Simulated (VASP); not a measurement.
Input of a VASP 6.6.1 run:

The input INCAR:

```
SYSTEM = Mo2Cl
ALGO     = Normal         ! electronic algorithm
EDIFF    = 1E-6           ! SCF threshold, eV
ENCUT    = 500            ! plane-wave cutoff, eV
GGA      = PE             ! functional
GGA_COMPAT= .FALSE.      
ISIF     = 2              ! what is computed and relaxed
ISMEAR   = 0              ! smearing method
ISPIN    = 2              ! spin polarisation
LASPH    = .TRUE.         ! aspherical terms in the spheres
LCHARG   = .FALSE.        ! write CHGCAR
LMAXMIX  = 4              ! l up to which the mixer works
LORBIT   = 11             ! projections on sites
LREAL    = .FALSE.        ! projectors in reciprocal space
LWAVE    = .FALSE.        ! write WAVECAR
MAGMOM   = 1 1 0          ! initial moments
NBANDS   = 28             ! bands
NELM     = 200            ! most SCF steps
PREC     = Accurate       ! precision mode
SIGMA    = 0.2            ! smearing width, eV
```

File KPOINTS:

```
k-points
0
G
  7 7 3
  0 0 0
```

The input POSCAR:

```
Mo2Cl
1.0
    2.8942193866      0.0000000000      0.0000000000
   -1.4471096933      2.5064675130      0.0000000000
    0.0000000000      0.0000000000      7.1795374511
Mo Cl
2 1
Direct
    0.0000000000      0.0000000000      0.6741976338
    0.0000000000      0.0000000000      0.3258023662
    0.0000000000      0.0000000000      0.0000000000
```

Potentials or basis: VASP PAW PBE potentials, release 64 (Mo_sv, Cl).

Command:

```sh
$ cat potpaw_PBE.64/Mo_sv/POTCAR potpaw_PBE.64/Cl/POTCAR > POTCAR
$ mpirun -np 1 vasp_std > vasp.out
```

Task: Predict the net moment.

Result: 0.00 μB per cell.

Task: Predict the largest force.

Result: 0.005 eV/Å.

Forces on the atoms (eV/Å):
```
Mo   0.000  0.000  0.005
Mo   0.000  0.000 -0.005
Cl   0.000  0.000  0.000
```

Cost: the PBE single point behind this (3 atoms in its input) took 1.8 min on one MPI rank of Intel Xeon 8481C. The host was shared with other jobs.
